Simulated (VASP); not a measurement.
A run of VASP 6.6.1 is set up as follows.

Contents of POSCAR:

```
NaCl
1.0
    0.0000000000      2.8038679478      2.8038679478
    2.8038679478      0.0000000000      2.8038679478
    2.8038679478      2.8038679478      0.0000000000
Na Cl
1 1
Direct
    0.0000000000      0.0000000000      0.0000000000
    0.5000000000      0.5000000000      0.5000000000
```

The input INCAR.step1:

```
PREC = Accurate ; ENCUT = 550
ISMEAR = 0 ; SIGMA = 0.02
LREAL = False ; LASPH = True
NELM = 120 ; NBANDS = 14
GGA = PE ; ALGO = Normal
EDIFF = 1E-5 ; LWAVE = True
LCHARG = False ; GGA_COMPAT = False
```

Contents of INCAR.step2:

```
PREC = Accurate ; ENCUT = 550
EDIFF = 1E-6 ; ISMEAR = 0
SIGMA = 0.02 ; LREAL = False
LASPH = True ; NELM = 120
ALGO = Normal ; ISIF = 2
LWAVE = False ; LCHARG = False
METAGGA = R2SCAN ; LMIXTAU = True
NBANDS = 14 ; ISTART = 1
GGA_COMPAT = False
```

KPOINTS

```
Automatic mesh
0
Gamma
  8 8 8
```

Potentials or basis: VASP PAW PBE potentials, release 64 (Na_pv, Cl).

Run with:

```sh
$ cat potpaw_PBE.64/Na_pv/POTCAR potpaw_PBE.64/Cl/POTCAR > POTCAR
$ cp INCAR.step1 INCAR
$ mpirun -np 1 vasp_std > vasp.out
$ cp INCAR.step2 INCAR
$ mpirun -np 1 vasp_std > vasp.out
```

Problem. What does it give for the band gap on the k mesh?

Solution. 5.99 eV.

Problem. What does it give for the pressure?

Solution. -0.2 GPa.

Caveat: the PAW data sets were made with another functional, which shifts forces and pressure a little. A k mesh can miss the band edges.

The r2SCAN single point behind this (2 atoms in its input) took 2 min (wall time) on one MPI rank of Intel Xeon 8481C. The host was shared with other jobs.
